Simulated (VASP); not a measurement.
**Si48H20CO: single point with revPBE+D3(BJ)**

The system is Si48H20CO, a slab with vacuum.

```
Si H O C
1.0
     7.68059    7.68059    0.00000
    -7.68059    7.68059    0.00000
     0.00000    0.00000   23.42765
Si H O C
48 20 1 1
Direct
  0.68402 0.31492 0.41079
  0.81523 0.68720 0.40882
  0.04158 0.95895 0.44352
  0.31345 0.18441 0.40892
  0.96039 0.54018 0.43792
  0.19462 0.80598 0.41806
  0.45851 0.03800 0.43849
  0.53723 0.46315 0.43883
  0.87380 0.38826 0.37715
  0.89178 0.87655 0.37902
  0.12397 0.10846 0.37886
  0.38841 0.37467 0.37642
  0.11183 0.62720 0.37610
  0.37275 0.88822 0.37556
  0.61046 0.12486 0.37770
  0.62541 0.61173 0.37616
  0.99994 0.24834 0.32540
  0.00050 0.75049 0.31240
  0.24961 0.99993 0.31213
  0.50051 0.25024 0.31180
  0.24945 0.50003 0.32433
  0.49999 0.75047 0.32407
  0.75135 0.00016 0.32556
  0.74992 0.49988 0.31155
  0.87310 0.12674 0.26500
  0.87703 0.62456 0.25644
  0.12315 0.87689 0.25607
  0.37586 0.12341 0.25640
  0.12604 0.37225 0.26507
  0.37318 0.62663 0.26453
  0.62787 0.87403 0.26501
  0.62397 0.37619 0.25576
  0.75158 0.24842 0.20226
  0.74892 0.75137 0.20250
  0.99562 0.00429 0.20259
  0.24868 0.25120 0.20249
  0.00390 0.49610 0.20288
  0.25098 0.74898 0.20242
  0.50393 0.99614 0.20287
  0.49598 0.50394 0.20254
  0.87500 0.37500 0.14551
  0.87500 0.87500 0.14551
  0.12500 0.12500 0.14551
  0.37500 0.37500 0.14551
  0.12500 0.62500 0.14551
  0.37500 0.87500 0.14551
  0.62500 0.12500 0.14551
  0.62500 0.62500 0.14551
  0.95163 0.29837 0.10671
  0.79837 0.45163 0.10671
  0.95163 0.79837 0.10671
  0.79837 0.95163 0.10671
  0.20163 0.04837 0.10671
  0.04837 0.20163 0.10671
  0.45163 0.29837 0.10671
  0.29837 0.45163 0.10671
  0.20163 0.54837 0.10671
  0.04837 0.70163 0.10671
  0.45163 0.79837 0.10671
  0.29837 0.95163 0.10671
  0.70163 0.04837 0.10671
  0.54837 0.20163 0.10671
  0.70163 0.54837 0.10671
  0.54837 0.70163 0.10671
  0.32644 0.68627 0.48385
  0.12968 0.63133 0.52568
  0.12143 0.79167 0.54449
  0.24049 0.69692 0.57535
  0.26406 0.74993 0.49064
  0.18287 0.71319 0.53778
```

| Item | Value |
| --- | --- |
| Program | VASP 6.6.1 |
| Task | single point |
| Functional | revPBE |
| Dispersion | D3(BJ) |
| Potentials or basis | VASP PAW PBE potentials, release 64 (Si, H, O, C) |
| Cutoff | 520 eV |
| k mesh | 1 × 1 × 1 |
| Occupations | gaussian, width 0.03 eV |
| Spin | no spin polarisation |
| Dipole correction | no |
| Further INCAR settings | LREAL = Auto; ALGO = Normal; EDIFF = 1e-06; NBANDS = 152; NELMDL = -8 |

The largest force is 0.325 eV/Å and the dispersion energy per atom is -0.368 eV.

Forces on the atoms (eV/Å):
```
Si   0.125  0.002  0.070
Si  -0.140 -0.010  0.117
Si   0.016 -0.001 -0.029
Si  -0.145  0.008  0.115
Si   0.070  0.007  0.004
Si  -0.018  0.001 -0.102
Si   0.075 -0.007  0.009
Si  -0.078  0.000  0.013
Si   0.044  0.014 -0.090
Si  -0.019  0.039 -0.079
Si  -0.021 -0.039 -0.082
Si  -0.048  0.026 -0.085
Si   0.022  0.043 -0.055
Si   0.021 -0.040 -0.066
Si   0.044 -0.013 -0.088
Si  -0.046 -0.027 -0.084
Si   0.000 -0.001 -0.023
Si   0.032  0.060 -0.091
Si   0.031 -0.057 -0.090
Si   0.006  0.010 -0.134
Si  -0.004  0.003 -0.015
Si  -0.004 -0.003 -0.015
Si   0.001  0.001 -0.025
Si   0.007 -0.013 -0.126
Si  -0.002  0.000  0.000
Si   0.003 -0.003  0.031
Si  -0.006  0.001  0.038
Si   0.002  0.004  0.031
Si   0.001  0.004  0.003
Si  -0.001  0.000  0.006
Si   0.003 -0.004  0.003
Si  -0.007 -0.002  0.032
Si  -0.005  0.000  0.050
Si   0.005 -0.001  0.048
Si   0.011  0.000  0.042
Si   0.005  0.003  0.048
Si  -0.008  0.001  0.046
Si  -0.004  0.000  0.048
Si  -0.009  0.000  0.046
Si   0.009  0.001  0.045
Si   0.311  0.019 -0.043
Si  -0.317 -0.002 -0.068
Si  -0.316  0.001 -0.055
Si  -0.320 -0.019 -0.054
Si   0.319 -0.021 -0.033
Si   0.316  0.019 -0.027
Si   0.312 -0.017 -0.049
Si  -0.316  0.018 -0.042
H   -0.308 -0.013  0.000
H    0.282  0.022  0.100
H   -0.284  0.034  0.099
H    0.310 -0.031 -0.006
H   -0.284 -0.034  0.100
H    0.310  0.031 -0.005
H   -0.282  0.021  0.099
H    0.317 -0.027  0.000
H   -0.316  0.030 -0.001
H    0.284 -0.037  0.098
H   -0.315 -0.030 -0.001
H    0.284  0.037  0.098
H   -0.308  0.016  0.000
H    0.282 -0.022  0.100
H   -0.282 -0.023  0.100
H    0.316  0.030  0.000
H    0.015  0.019 -0.019
H    0.005 -0.012 -0.011
H   -0.019  0.002 -0.002
H    0.025  0.010  0.034
O    0.089  0.124 -0.131
C   -0.084 -0.149  0.155
```

Levels at points of the mesh, in eV from the Fermi level:
```tsv
k point	band 109	band 110	band 111	band 112	band 113	band 114
(0.00, 0.00, 0.00)	-0.33	-0.17	-0.16	0.34	1.00	1.10
```

Wall time 31 min on 1 thread of Oxide Virtual Turin-like Processor, on a shared host, peak memory 2 GiB.

Caveat: the k points lie up to 0.58 Å⁻¹ apart; there is no dipole correction, which matters where the two faces differ; the PAW data sets were made with another functional, which shifts forces and pressure a little.
